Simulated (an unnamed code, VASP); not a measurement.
# One calculation of Cu, two programs

```
CELL_PARAMETERS angstrom
2.63546 0.00000 0.00000
-1.31773 2.28238 0.00000
0.00000 0.00000 4.27707
ATOMIC_POSITIONS crystal
Cu 0.33333 0.66667 0.25000
Cu 0.66667 0.33333 0.75000
```

Change from the starting cell: strain +0.040 along x and y, +0.040 along z, atoms carried along.

Alike in both runs: task single point; functional PBEsol; k mesh 24 × 24 × 12; occupations gaussian, width 0.15 eV; no spin polarisation.

|  | VASP | unnamed code |
| --- | --- | --- |
| version | VASP 6.6.1 | unnamed code |
| potentials or method | VASP PAW PBE potentials, release 64 (Cu) | scalar-relativistic, plane waves, PAW |
| plane-wave cutoff (eV) | 520 | 420 |
| valence electrons in the cell | 22 | 38 |

The unnamed code gave:

```
gap on the k mesh at the Fermi level (eV)                     : none
pressure (GPa)                                                : -15.4
traceless stress, the component that is largest in VASP (GPa) : 0.90
```

Task: Which values does VASP return?

Result: gap on the k mesh at the Fermi level (eV): none; pressure (GPa): -14.8; traceless stress, the component that is largest in VASP (GPa): 0.88.

VASP's potentials were made for PBE, not for PBEsol. A gap of «none» marks a metal or a gap that the smearing closes. VASP's potentials hold 22 valence electrons a cell and the unnamed code's 38, so a difference there can come from the potentials and not from the codes.

How long it took:

|  | VASP | unnamed code |
| --- | --- | --- |
| wall time | not given | 18 s |
| run on | 1 core | 1 thread |
| processor | Intel Xeon 8259CL | Arm Neoverse N1 |
| launch command | `mpirun -np 1 vasp_std > vasp.out` | `dft run input.yaml --threads 1 --pin off --max-ram 2560MiB --backend cpu --events-out ev --progress --plain --runs-dir out` |

Each time is that of a single run on a shared host, so it is rough. A time includes anything else that the run computed. The unnamed code was a development build. These times show the scale of the cost.
